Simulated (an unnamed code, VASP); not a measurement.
# One calculation of B23N24, two programs

```xyz
47
Lattice="-3.8309 2.2118 -4.2269 3.8309 -2.2118 -4.2269 -3.8309 -6.6353 4.2269" Properties=species:S:1:pos:R:3 pbc="T T T"
B     2.5464   -1.4731   -4.2413
B    -6.3778   -3.6969   -0.0033
B    -2.5695   -5.8983   -0.0029
B    -0.0031   -5.8955   -0.0030
B    -3.8427   -3.6959    0.0006
B    -1.2763   -3.6844    0.0050
B    -1.2806   -3.6921   -4.2220
B    -2.5601   -1.4774   -0.0030
B    -2.5539   -1.4637   -4.2262
B    -0.0099   -1.4654   -4.2298
B     0.0103   -1.4796   -0.0033
B     1.2629   -0.7320   -6.3513
B     1.2749   -0.7389   -2.1026
B    -3.8370   -5.1599   -2.1018
B    -3.8255   -5.1578    2.1019
B    -5.1091   -2.9513   -2.1081
B    -1.2817   -5.1609   -2.1085
B     1.2752   -5.1586   -2.1081
B    -2.5593   -2.9529   -2.1080
B    -0.0010   -2.9511   -2.1081
B    -3.8356   -0.7374   -2.1084
B    -1.2794   -0.7477   -2.1249
B    -1.2832   -0.7366   -6.3284
N    -1.2796    0.7359   -5.9537
N    -1.2811    0.7368   -1.6071
N    -2.5513   -5.9037    2.6490
N    -2.5584   -5.8930   -1.5775
N    -0.0041   -5.8925   -1.5772
N    -3.8354   -3.6883   -1.5778
N    -1.2799   -3.6857   -1.5781
N    -5.1123   -1.4765   -1.5782
N    -2.5632   -1.4780   -1.5772
N     1.2740   -3.6857   -1.5777
N    -0.0090   -1.4775   -5.8043
N     0.0037   -1.4783   -1.5778
N    -2.6782    1.5434   -3.6466
N     1.2668   -0.7343   -3.7102
N    -3.8387   -5.1516   -3.7108
N    -3.7145   -5.0918    0.5799
N    -1.2688   -5.1582    0.5365
N    -1.2797   -5.1652   -3.6912
N    -2.5487   -2.9422    0.5366
N    -2.5597   -2.9612   -3.6902
N    -0.0007   -2.9617   -3.6903
N    -3.8309   -0.7369   -3.6911
N    -1.2809   -0.8771   -3.6469
N     2.5397   -2.9512   -3.7107
```

Alike in both runs: functional PBE; k mesh 2 × 2 × 2; occupations gaussian, width 0.05 eV; collinear spin.

The unnamed code relaxed the structure, and its values are those at the end. VASP's run is a single point on that final structure, the one shown.

|  | VASP | unnamed code |
| --- | --- | --- |
| version | VASP 6.6.1 | unnamed code |
| potentials or method | VASP PAW PBE potentials, release 64 (B, N) | scalar-relativistic, plane waves, PAW |
| plane-wave cutoff (eV) | 520 | 420 |
| valence electrons in the cell | 189 | 189 |

The unnamed code gave:

```
rms of the force components (eV/Å)                            : 0.003
net moment per atom (μB)                                      : 0.06
size of the moment on the site where the two differ most (μB) : 0.35
```

Q: What did VASP give for the same quantities?

A: rms of the force components (eV/Å): 0.004; net moment per atom (μB): 0.06; size of the moment on the site where the two differ most (μB): 0.43.

Site moments also hang on the region over which each program counts them.

The k mesh is coarse, so the values compare programs but aren't converged.

Cost of the runs:

|  | unnamed code | VASP |
| --- | --- | --- |
| wall time | 69 s | not given |
| run on | 4 threads | 4 cores (one MPI rank each) |
| processor | Arm Neoverse N1 | Intel Xeon Platinum 8259CL (Skylake/Cascade Lake) |
| launch command | `dft run input.yaml --threads 4 --pin off --max-ram 10240MiB --backend cpu --events-out ev --progress --plain --runs-dir out` | `mpirun -np 4 vasp_std > vasp.out` |

Each time is that of a single run on a shared host, so it is rough. The unnamed code's time covers its whole relaxation, of 4 steps. The unnamed code was a development build.
